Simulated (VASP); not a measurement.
# WS2 in VASP: notebook

The runs below take WS2 through single point, relaxation of cell and atoms, with PBE+D3(BJ).

All numbers are computed with VASP 6.6.1; they aren't measurements. Logs are shortened: lines on timing, memory, paths and dates and some standing lists are left out, and cuts for length are marked.

### Step 1. The cell of the first run

The cell holds a slab with vacuum, 48 atoms: a = 12.639 Å, b = 12.639 Å, c = 16.939 Å, α = 90.00°, β = 90.00°, γ = 120.00°.

### Step 2. Single point, PBE+D3(BJ)

INCAR

```
SYSTEM = WS2
ALGO = Normal
EDIFF = 1E-7
ENCUT = 520
GGA = PE
ISIF = 2
ISMEAR = 0
IVDW = 12
LASPH = .TRUE.
LCHARG = .TRUE.
LELF = .TRUE.
LREAL = Auto
LUSENCCL = .FALSE.
LVHAR = .TRUE.
LWAVE = .FALSE.
NBANDS = 238
NELM = 80
PREC = Accurate
SIGMA = 0.01
```

KPOINTS

```
k-points
0
G
  2 2 2
  0 0 0
```

POSCAR

```
WS2
1.0
   12.6388668625      0.0000000000      0.0000000000
   -6.3194334313    -10.9455797780      0.0000000000
    0.0000000000      0.0000000000    -16.9394673177
W S
16 32
Direct
    0.9166666667      0.5833333333      0.0000000000
    0.1666666667      0.5833333333      0.0000000000
    0.9166666667      0.3333333333      0.0000000000
    0.4166666667      0.5833333333      0.0000000000
    0.1666666667      0.3333333333      0.0000000000
    0.9166666667      0.0833333333      0.0000000000
    0.6666666667      0.5833333333      0.0000000000
    0.4166666667      0.3333333333      0.0000000000
    0.1666666667      0.0833333333      0.0000000000
    0.9166666667      0.8333333333      0.0000000000
    0.6666666667      0.3333333333      0.0000000000
    0.4166666667      0.0833333333      0.0000000000
    0.1666666667      0.8333333333      0.0000000000
    0.6666666667      0.0833333333      0.0000000000
    0.4166666667      0.8333333333      0.0000000000
    0.6666666667      0.8333333333      0.0000000000
    0.0833333333      0.6666666667      0.0930373785
    0.3333333333      0.6666666667      0.0930373785
    0.0833333333      0.4166666667      0.0930373785
    0.5833333333      0.6666666667      0.0930373785
    0.3333333333      0.4166666667      0.0930373785
    0.0833333333      0.1666666667      0.0930373785
    0.8333333333      0.6666666667      0.0930373785
    0.5833333333      0.4166666667      0.0930373785
    0.3333333333      0.1666666667      0.0930373785
    0.0833333333      0.9166666667      0.0930373785
    0.8333333333      0.4166666667      0.0930373785
    0.5833333333      0.1666666667      0.0930373785
    0.3333333333      0.9166666667      0.0930373785
    0.8333333333      0.1666666667      0.0930373785
    0.5833333333      0.9166666667      0.0930373785
    0.8333333333      0.9166666667      0.0930373785
    0.0833333333      0.6666666667      0.9069626215
    0.3333333333      0.6666666667      0.9069626215
    0.0833333333      0.4166666667      0.9069626215
    0.5833333333      0.6666666667      0.9069626215
    0.3333333333      0.4166666667      0.9069626215
    0.0833333333      0.1666666667      0.9069626215
    0.8333333333      0.6666666667      0.9069626215
    0.5833333333      0.4166666667      0.9069626215
    0.3333333333      0.1666666667      0.9069626215
    0.0833333333      0.9166666667      0.9069626215
    0.8333333333      0.4166666667      0.9069626215
    0.5833333333      0.1666666667      0.9069626215
    0.3333333333      0.9166666667      0.9069626215
    0.8333333333      0.1666666667      0.9069626215
    0.5833333333      0.9166666667      0.9069626215
    0.8333333333      0.9166666667      0.9069626215
```

Potentials or basis: VASP PAW PBE potentials, release 64 (W_sv, S).

Launch:

```console
$ cat potpaw_PBE.64/W_sv/POTCAR potpaw_PBE.64/S/POTCAR > POTCAR
$ mpirun -np 1 vasp_std > vasp.out
```

OUTCAR:

```text
SYSTEM = WS2
   EDIFF = 1E-7
   ENCUT = 520
   GGA = PE
   ISIF = 2
   ISMEAR = 0
   IVDW = 12
   LASPH = .TRUE.
   LREAL = Auto
   NELM = 80
   PREC = Accurate
 IVDW          = 12

 ion  position               nearest neighbor table
   1  0.917  0.583  0.000-  17 2.41  33 2.41  27 2.41  43 2.41  39 2.41  23 2.41  11 3.16  13 3.16
                             2 3.16   7 3.16   3 3.16  10 3.16
   2  0.167  0.583  0.000-  18 2.41  34 2.41  19 2.41  35 2.41  17 2.41  33 2.41   3 3.16  15 3.16
                             4 3.16   1 3.16  13 3.16   5 3.16
   3  0.917  0.333  0.000-  19 2.41  35 2.41  30 2.41  46 2.41  43 2.41  27 2.41   2 3.16  14 3.16
                            11 3.16   5 3.16   1 3.16   6 3.16
   4  0.417  0.583  0.000-  20 2.41  36 2.41  21 2.41  37 2.41  18 2.41  34 2.41   5 3.16  16 3.16
                             7 3.16   2 3.16  15 3.16   8 3.16
   5  0.167  0.333  0.000-  21 2.41  37 2.41  22 2.41  38 2.41  19 2.41  35 2.41   4 3.16   6 3.16
                             3 3.16   8 3.16   2 3.16   9 3.16
   6  0.917  0.083  0.000-  22 2.41  38 2.41  32 2.41  48 2.41  46 2.41  30 2.41   5 3.16  16 3.16
                            14 3.16   9 3.16   3 3.16  10 3.16
   7  0.667  0.583  0.000-  23 2.41  39 2.41  24 2.41  40 2.41  20 2.41  36 2.41   8 3.16  10 3.16
                             1 3.16   4 3.16  11 3.16  16 3.16
   8  0.417  0.333  0.000-  24 2.41  40 2.41  25 2.41  41 2.41  21 2.41  37 2.41   7 3.16   9 3.16
                             5 3.16  11 3.16   4 3.16  12 3.16
   9  0.167  0.083  0.000-  25 2.41  41 2.41  26 2.41  42 2.41  22 2.41  38 2.41   8 3.16  10 3.16
                             6 3.16  12 3.16   5 3.16  13 3.16
  10  0.917  0.833  0.000-  26 2.41  42 2.41  39 2.41  23 2.41  32 2.41  48 2.41   7 3.16   9 3.16
                            13 3.16  16 3.16   1 3.16   6 3.16
  11  0.667  0.333  0.000-  27 2.41  43 2.41  28 2.41  44 2.41  24 2.41  40 2.41   1 3.16  12 3.16
                             8 3.16   3 3.16   7 3.16  14 3.16
[... 47 lines left out ...]
  Lattice vectors:

 A1 = (  12.6388668625,   0.0000000000,   0.0000000000)
 A2 = (  -6.3194334313, -10.9455797780,   0.0000000000)
 A3 = (   0.0000000000,   0.0000000000, -16.9394673177)

Analysis of symmetry for initial positions (statically):
=====================================================================
 Subroutine PRICEL returns following result:

  LATTYP: Found a hexagonal cell.
 ALAT       =     3.1597167156
 C/A-ratio  =     5.3610715271

  Lattice vectors:

 A1 = (   3.1597167156,   0.0000000000,   0.0000000000)
 A2 = (  -1.5798583578,  -2.7363949445,   0.0000000000)
 A3 = (   0.0000000000,   0.0000000000, -16.9394673177)

  16 primitive cells build up your supercell.

 Routine SETGRP: Setting up the symmetry group for a
 hexagonal supercell.

 Subroutine GETGRP returns: Found 12 space group operations
 (whereof 12 operations were pure point group operations)
 out of a pool of 24 trial point group operations.

The static configuration has the point symmetry D_3h.

Analysis of symmetry for dynamics (positions and initial velocities):
=====================================================================
 Subroutine PRICEL returns following result:

  LATTYP: Found a hexagonal cell.
 ALAT       =     3.1597167156
 C/A-ratio  =     5.3610715271

  Lattice vectors:

 A1 = (   3.1597167156,   0.0000000000,   0.0000000000)
 A2 = (  -1.5798583578,  -2.7363949445,   0.0000000000)
 A3 = (   0.0000000000,   0.0000000000, -16.9394673177)

  16 primitive cells build up your supercell.

 Routine SETGRP: Setting up the symmetry group for a
 hexagonal supercell.

 Subroutine GETGRP returns: Found 12 space group operations
 (whereof 12 operations were pure point group operations)
 out of a pool of 24 trial point group operations.

The dynamic configuration has the point symmetry D_3h.

 Subroutine INISYM returns: Found 12 space group operations
 (whereof 12 operations are pure point group operations),
 and found    16 'primitive' translations

----------------------------------------------------------------------------------------

                                     Primitive cell

  volume of cell :     146.4626

  direct lattice vectors                    reciprocal lattice vectors
     3.159716716  0.000000000  0.000000000     0.316484068 -0.182722162  0.000000000
    -1.579858358 -2.736394945  0.000000000     0.000000000 -0.365444324  0.000000000
     0.000000000  0.000000000-16.939467318     0.000000000 -0.000000000 -0.059033734

  length of vectors
     3.159716716  3.159716716 16.939467318     0.365444324  0.365444324  0.059033734

  position of ions in fractional coordinates (direct lattice)
     0.666666667  0.333333333  0.000000000
     0.333333333  0.666666667  0.093037379
     0.333333333  0.666666667  0.906962621

  ion indices of the primitive-cell ions
   primitive index   ion index
                 1           1
                 2          23
                 3          39

----------------------------------------------------------------------------------------

 KPOINTS: k-points

Automatic generation of k-mesh.
 Grid dimensions read from file:
 generate k-points for:    2    2    2

 Generating k-lattice:

  Cartesian coordinates                     Fractional coordinates (reciprocal lattice)
     0.039560509 -0.022840270  0.000000000     0.500000000 -0.000000000  0.000000000
     0.000000000 -0.045680540  0.000000000     0.000000000  0.500000000  0.000000000
     0.000000000 -0.000000000 -0.029516867     0.000000000  0.000000000  0.500000000

  Length of vectors
     0.045680540  0.045680540  0.029516867

  Shift w.r.t. Gamma in fractional coordinates (k-lattice)
     0.000000000  0.000000000  0.000000000

 Subroutine IBZKPT returns following result:
 ===========================================

 Found      4 irreducible k-points:

 Following reciprocal coordinates:
            Coordinates               Weight
  0.000000  0.000000  0.000000      1.000000
  0.500000  0.000000  0.000000      3.000000
  0.000000  0.000000  0.500000      1.000000
  0.500000  0.000000  0.500000      3.000000
   k-points           NKPTS =      4   k-points in BZ     NKDIM =      4   number of bands    NBANDS=    238
   number of dos      NEDOS =    301   number of ions     NIONS =     48
   total plane-waves  NPLWV = ******
   dimension x,y,z NGX =    96 NGY =   96 NGZ =  126
   dimension x,y,z NGXF=   192 NGYF=  192 NGZF=  252
   ions per type =              16  32
   NGX,Y,Z   is equivalent  to a cutoff of  12.63, 12.63, 12.37 a.u.
   NGXF,Y,Z  is equivalent  to a cutoff of  25.25, 25.25, 24.73 a.u.
 SYSTEM =  WS2
   PREC   = accura    normal or accurate (medium, high low for compatibility)
   ISTART =      0    job   : 0-new  1-cont  2-samecut
   ICHARG =      2    charge: 1-file 2-atom 10-const
   ISPIN  =      1    spin polarized calculation?
   LNONCOLLINEAR =      F non collinear calculations
   LSORBIT =      F    spin-orbit coupling
   LASPH  =      T    aspherical Exc in radial PAW
   ENCUT  =  520.0 eV  38.22 Ry    6.18 a.u.  23.50 23.50 31.50*2*pi/ulx,y,z
   NELM   =     80;   NELMIN=  2; NELMDL= -5     # of ELM steps
   EDIFF  = 0.1E-06   stopping-criterion for ELM
   LREAL  =      T    real-space projection
   EDIFFG = 0.1E-05   stopping-criterion for IOM
   NSW    =      0    number of steps for IOM
   IBRION =     -1    ionic relax: 0-MD 1-quasi-New 2-CG
   NFREE  =      0    steps in history (QN), initial steepest desc. (CG)
   ISIF   =      2    stress and relaxation
   ISYM   =      2    0-nonsym 1-usesym 2-fastsym
   POTIM  = 0.5000    time-step for ionic-motion
   TEBEG  =    0.0;   TEEND  =   0.0 temperature during run
   PSTRESS=    0.0 pullay stress
   NELECT =     416.0000    total number of electrons
   NUPDOWN=      -1.0000    fix difference up-down
   EMIN   =  10.00;   EMAX   =-10.00  energy-range for DOS
   EFERMI =   0.00;   METHOD = LEGACY
   ISMEAR =     0;   SIGMA  =   0.01  broadening in eV -4-tet -1-fermi 0-gaus
   EFERMI_NEDOS =   21; number of points for ismear=-14 and -15
   IALGO  =     38    algorithm
   IMIX   =      4    mixing-type and parameters
     AMIX     =   0.40;   BMIX     =  1.00
     AMIX_MAG =   1.60;   BMIX_MAG =  1.00
  volume/ion in A,a.u.               =      48.82       329.46
  Fermi-wavevector in a.u.,A,eV,Ry     =   0.920076  1.738692 11.517875  0.846540
  Thomas-Fermi vector in A             =   2.045341
   LORBIT       =      0    0 simple, 1 ext, 2 COOP (PROOUT), +10 PAW based schemes
   GGA     = PE    functional components
   LHFCALC =     F    Hartree Fock is set to
   AEXX    =    0.0000 exact exchange contribution
   IVDW    =    12    specifies the selected vdW correction
   LEPSILON=     F    determine dielectric tensor
   LRPA    =     F    only Hartree local field effects (RPA)
 non-spin polarized calculation
 Gauss-broadening in eV      SIGMA  =   0.01
  energy-cutoff  :      520.00
  volume of cell :     2343.40
 maximum number of plane-waves:     63297
 NGX is ok and might be reduce to    96
   NGX = 47   NGY = 47   NGZ = 63

 number of electron     415.9999989 magnetization

 Free energy of the ion-electron system (eV)
  ---------------------------------------------------
  ext. energy  EPLUGINS =         0.00000000
  ---------------------------------------------------
  free energy    TOTEN  =      -378.68290281 eV

  energy without entropy =     -378.68290281  energy(sigma->0) =     -378.68290281

 E-fermi :  -1.0466     XC(G=0):  -4.5824

 val. band max:       -1.2516228938   @ k =   0.0000   0.0000   0.0000
 cond. band min:       1.0223760532   @ k =   0.5000   0.0000   0.0000
 fundamental gap:      2.2739989470
 Fermi energy:        -1.0465603074

 k-point     1 :       0.0000    0.0000    0.0000
  band No.  band energies     occupation
      1     -75.1193      2.00000
      2     -75.1101      2.00000
      3     -75.1101      2.00000
      4     -75.1101      2.00000
      5     -75.1101      2.00000
      6     -75.1101      2.00000
[... 881 lines left out ...]
    219       1.5513      0.00000
    220       1.5513      0.00000
 [bands above 220 left out]

------------------------ aborting loop because EDIFF is reached ----------------------------------------

 Edisp (eV)  -14.91611

 E8    (eV) :    -6.6949

  FORCE on cell =-STRESS in cart. coord.  units (eV):
  Direction    XX          YY          ZZ          XY          YZ          ZX
  --------------------------------------------------------------------------------------
  -------------------------------------------------------------------------------------
  Total      -0.42035    -0.42035    -0.37954    -0.00000    -0.00000     0.00000
  in kB      -0.28739    -0.28739    -0.25949    -0.00000    -0.00000     0.00000
  external pressure =       -0.28 kB  Pullay stress =        0.00 kB

 VOLUME and BASIS-vectors are now :
 -----------------------------------------------------------------------------
  energy-cutoff  :      520.00
  volume of cell :     2343.40
      direct lattice vectors                 reciprocal lattice vectors
    12.638866863  0.000000000  0.000000000     0.079121017 -0.045680540  0.000000000
    -6.319433431-10.945579778  0.000000000     0.000000000 -0.091361081  0.000000000
     0.000000000  0.000000000-16.939467318     0.000000000 -0.000000000 -0.059033734

 POSITION                                       TOTAL-FORCE (eV/Angst)
 -----------------------------------------------------------------------------------
      7.89929     -6.38492      0.00000         0.000000      0.000000     -0.000000
     -1.57986     -6.38492      0.00000         0.000000      0.000000     -0.000000
      9.47915     -3.64853      0.00000        -0.000000      0.000000     -0.000000
      1.57986     -6.38492      0.00000         0.000000     -0.000000     -0.000000
      0.00000     -3.64853      0.00000         0.000000     -0.000000     -0.000000
     11.05901     -0.91213      0.00000         0.000000     -0.000000     -0.000000
[... 40 lines left out ...]
      1.57986    -10.03345    -15.36346        -0.000000     -0.000000      0.005823
      4.73958    -10.03345    -15.36346        -0.000000     -0.000000      0.005823
 -----------------------------------------------------------------------------------
    total drift:                               -0.000000     -0.000000     -0.000000

  FREE ENERGIE OF THE ION-ELECTRON SYSTEM (eV)
  ---------------------------------------------------
  free  energy   TOTEN  =      -393.5990135413 eV

  energy  without entropy=     -393.5990135413  energy(sigma->0) =     -393.59901354
```

It took 4.2 min on 1 × NVIDIA H100 80GB with 1 thread of AMD EPYC 7R13 (Zen 3), shared host; peak memory 3.1 GiB.

Results:

| Quantity | Value |
| --- | --- |
| Free energy | -393.5990 eV |
| Largest force | 0.006 eV/Å |
| Band gap on the k mesh | 2.27 eV |
| Dispersion energy per atom | -0.311 eV |

Forces in eV/Å, atoms in the order of the input:
```
W    0.000  0.000  0.000
W    0.000  0.000  0.000
W    0.000  0.000  0.000
W    0.000  0.000  0.000
W    0.000  0.000  0.000
W    0.000  0.000  0.000
W    0.000  0.000  0.000
W    0.000  0.000  0.000
W    0.000  0.000  0.000
W    0.000  0.000  0.000
W    0.000  0.000  0.000
W    0.000  0.000  0.000
W    0.000  0.000  0.000
W    0.000  0.000  0.000
W    0.000  0.000  0.000
W    0.000  0.000  0.000
S    0.000  0.000 -0.006
S    0.000  0.000 -0.006
S    0.000  0.000 -0.006
S    0.000  0.000 -0.006
S    0.000  0.000 -0.006
S    0.000  0.000 -0.006
S    0.000  0.000 -0.006
S    0.000  0.000 -0.006
S    0.000  0.000 -0.006
S    0.000  0.000 -0.006
S    0.000  0.000 -0.006
S    0.000  0.000 -0.006
S    0.000  0.000 -0.006
S    0.000  0.000 -0.006
S    0.000  0.000 -0.006
S    0.000  0.000 -0.006
S    0.000  0.000  0.006
S    0.000  0.000  0.006
S    0.000  0.000  0.006
S    0.000  0.000  0.006
S    0.000  0.000  0.006
S    0.000  0.000  0.006
S    0.000  0.000  0.006
S    0.000  0.000  0.006
S    0.000  0.000  0.006
S    0.000  0.000  0.006
S    0.000  0.000  0.006
S    0.000  0.000  0.006
S    0.000  0.000  0.006
S    0.000  0.000  0.006
S    0.000  0.000  0.006
S    0.000  0.000  0.006
```

Caveat: there is no dipole correction, which matters where the two faces differ; spin-orbit coupling is left out, which moves the levels of the heavy elements.

### Step 3. Relaxation of cell and atoms, PBE+D3(BJ), target pressure 25 GPa, at which the enthalpy is minimised

INCAR

```
ALGO = Normal
EDIFF = 1E-7
EDIFFG = -0.008
ENCUT = 600
GGA = PE
IBRION = 2
ISIF = 3
ISMEAR = 0
IVDW = 12
LASPH = T
LCHARG = F
LREAL = F
LWAVE = F
NELM = 60
NSW = 70
PREC = Accurate
PSTRESS = 250.0
SIGMA = 0.02
```

KPOINTS

```
k-points
0
Gamma
  12 12 6
```

POSCAR

```
WS2
1.0
    2.9806826944      0.0000000000      0.0000000000
   -1.4903413472      2.5813469340      0.0000000000
    0.0000000000      0.0000000000      5.9873885731
W S
1 2
Direct
    0.3333333333      0.6666666667      0.0000000000
    0.6666666667      0.3333333333      0.7422781207
    0.6666666667      0.3333333333      0.2577218793
```

Potentials or basis: VASP PAW PBE potentials, release 64 (W_sv, S).

Launch:

```console
$ cat potpaw_PBE.64/W_sv/POTCAR potpaw_PBE.64/S/POTCAR > POTCAR
$ mpirun -np 1 vasp_std > vasp.out
```

Wall time 4.1 min (1 thread of AMD EPYC 9R45 (Zen 5), shared host); peak memory 0.21 GiB.

Results (log left out):

```yaml
Free_energy: -24.1562 eV
Relaxed_volume: 15.38 Å³/atom
Relaxed_cell: a = 2.988 Å, b = 2.988 Å, c = 5.967 Å, α = 90.00°, β = 90.00°, γ = 120.00°
Space_group_after_relaxing_to_0.1_Å: P-6m2 (No. 187)
Energy_change_on_relaxing_the_run_minimises_the_enthalpy: -31.4 meV/atom
Ionic_steps: 14
Pressure_after_relaxing: 25.0 GPa
Largest_force_after_relaxing: 0.006 eV/Å
Band_gap_on_the_k_mesh: 0.44 eV (least direct gap 1.53 eV)
Dispersion_energy_per_atom: -0.496 eV
```

Forces on the atoms (eV/Å):
```
W    0.000  0.000  0.000
S    0.000  0.000  0.006
S    0.000  0.000 -0.006
```

Step by step:
| step | energy change (eV) | largest force (eV/Å) | pressure (GPa) | volume (Å³) |
| --- | --- | --- | --- | --- |
| 1 | 0.0000 | 1.5855 | 32.57 | 46.07 |
| 2 | -0.3550 | 2.2347 | -0.44 | 51.07 |
| 3 | -0.2476 | 0.3815 | 22.27 | 47.27 |
| 4 | -0.2370 | 0.4420 | 22.81 | 47.20 |
| 5 | -0.1220 | 0.1388 | 24.84 | 46.33 |
| 6 | -0.0822 | 0.0410 | 25.50 | 46.07 |
| 7 | -0.1092 | 0.1120 | 24.10 | 46.24 |
| 8 | -0.0994 | 0.0526 | 24.64 | 46.17 |
| 9 | -0.0762 | 0.0623 | 25.75 | 46.03 |
| 10 | -0.0908 | 0.0089 | 25.06 | 46.12 |
| 11 | -0.0910 | 0.0095 | 25.06 | 46.12 |
| 12 | -0.0914 | 0.0114 | 25.03 | 46.12 |
| 13 | -0.0912 | 0.0106 | 25.03 | 46.12 |
| 14 | -0.0941 | 0.0060 | 24.98 | 46.14 |

Final structure:
```yaml
crystal:
  lattice:
    - [2.98808, 0.00000, 0.00000]
    - [-1.49404, 2.58775, 0.00000]
    - [0.00000, 0.00000, 5.96682]
  atoms:
    - { symbol: W, position: [0.33333, 0.66667, 0.00000] }
    - { symbol: S, position: [0.66667, 0.33333, 0.73334] }
    - { symbol: S, position: [0.66667, 0.33333, 0.26666] }
```

Levels at points of the mesh, in eV from the valence-band top:
| k point | band 10 | band 11 | band 12 | band 13 | band 14 | band 15 | band 16 | band 17 |
| --- | --- | --- | --- | --- | --- | --- | --- | --- |
| (0.00, 0.00, 0.00) | -2.38 | -1.93 | -1.93 | -1.51 | 2.47 | 2.47 | 2.83 | 2.83 |
| (0.50, 0.00, 0.00) | -4.13 | -2.55 | -2.10 | -1.83 | 2.04 | 3.08 | 4.21 | 4.83 |
| (0.00, 0.00, 0.50) | -3.40 | -2.04 | -2.04 | 0.00 | 2.49 | 2.49 | 2.96 | 2.96 |
| (0.50, 0.00, 0.50) | -4.80 | -4.27 | -1.45 | -1.04 | 2.64 | 3.14 | 3.51 | 3.94 |

Caveat: the cell is relaxed towards a set pressure, so the run minimises the enthalpy, not the energy; spin-orbit coupling is left out, which moves the levels of the heavy elements. A k mesh can miss the band edges.

[end of part 1 of 2]
